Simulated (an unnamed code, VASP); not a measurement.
**One calculation of FePt, two programs**

```xyz
2
Lattice="2.7261 0.0000 0.0000 0.0000 2.7261 0.0000 0.0000 0.0000 3.7630" Properties=species:S:1:pos:R:3 pbc="T T T"
Fe    1.3630    1.3630    1.8815
Pt    0.0000    0.0000    0.0000
```

Alike in both runs: task single point; functional PBE; k mesh 12 × 12 × 10; occupations gaussian, width 0.05 eV; non-collinear spin, spin-orbit coupling; Hubbard terms Fe d U = 8.0 eV.

|  | VASP | unnamed code |
| --- | --- | --- |
| version | VASP 6.6.1 | unnamed code |
| potentials or method | VASP PAW PBE potentials, release 64 (Fe, Pt) | plane waves, PAW |
| plane-wave cutoff (eV) | 520 | 420 |
| valence electrons in the cell | 18 | 34 |

VASP gave:

- pressure (GPa): 19.9
- traceless stress, the component that is largest in VASP (GPa): -4.81
- net moment per atom (μB): 1.89

What did the unnamed code give for the same quantities?

Pressure (GPa): 26.2; traceless stress, the component that is largest in VASP (GPa): -4.24; net moment per atom (μB): 1.89.

The programs project onto different local orbitals, so the same U acts differently, and such runs can settle in different states. VASP's potentials hold 18 valence electrons a cell and the unnamed code's 34, so a difference there can come from the potentials and not from the codes. The unnamed code's warnings: filled band counts differ across k points, stress scf threshold loose.

Run times:

|  | VASP | unnamed code |
| --- | --- | --- |
| wall time | not given | 39 s |
| run on | 1 core | 4 threads |
| processor | virtual AMD Turin | Arm Neoverse V2 |
| launch command | `mpirun -np 1 vasp_ncl > vasp.out` | `dft run input.yaml --threads 4 --pin off --max-ram 7168MiB --backend cpu --events-out ev --progress --plain --runs-dir out` |

Each run was timed once on a shared host, so it is rough. A run may also have computed things that aren't shown. The unnamed code was a development build.
